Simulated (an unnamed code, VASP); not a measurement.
## RbCl: VASP beside the unnamed code

```xyz
2
Lattice="0.0000 3.2957 3.2957 3.2957 0.0000 3.2957 3.2957 3.2957 0.0000" Properties=species:S:1:pos:R:3 pbc="T T T"
Rb    0.0000    0.0000    0.0000
Cl    3.2957    3.2957    3.2957
```

Change from the starting cell: volume scaled by 1.02, crystal datasets.

Alike in both runs: task electric field gradients; functional PBEsol; k mesh 7 × 7 × 7; occupations fermi-dirac, width 0.02 eV; no spin polarisation.

```csv
,VASP,unnamed code
version,VASP 6.6.1,unnamed code
potentials or method,"VASP PAW PBE potentials, release 64 (Rb_sv, Cl), cutoff 400 eV","all-electron PAW with datasets made for the crystal, scalar-relativistic"
```

```tsv
	VASP	unnamed code	unnamed code less VASP
gap on the k mesh at the Fermi level (eV)	4.83	4.83	+0.004
pressure (GPa)	-0.3	-0.3	-0.02
```

VASP's potentials were made for PBE, not for PBEsol. The unnamed code ran all-electron here, and VASP with PAW potentials.

Run times:

- unnamed code: 1.9 s of wall time on 1 thread of an Intel Xeon 6975P-C (Granite Rapids), started by `dft run input.yaml --threads 1 --pin off --max-ram 3072MiB --backend cpu --events-out ev --progress --plain --runs-dir out`.

Each time is that of a single run on a shared host, so it is rough. A run may also have computed things that aren't shown. The unnamed code was a development build.
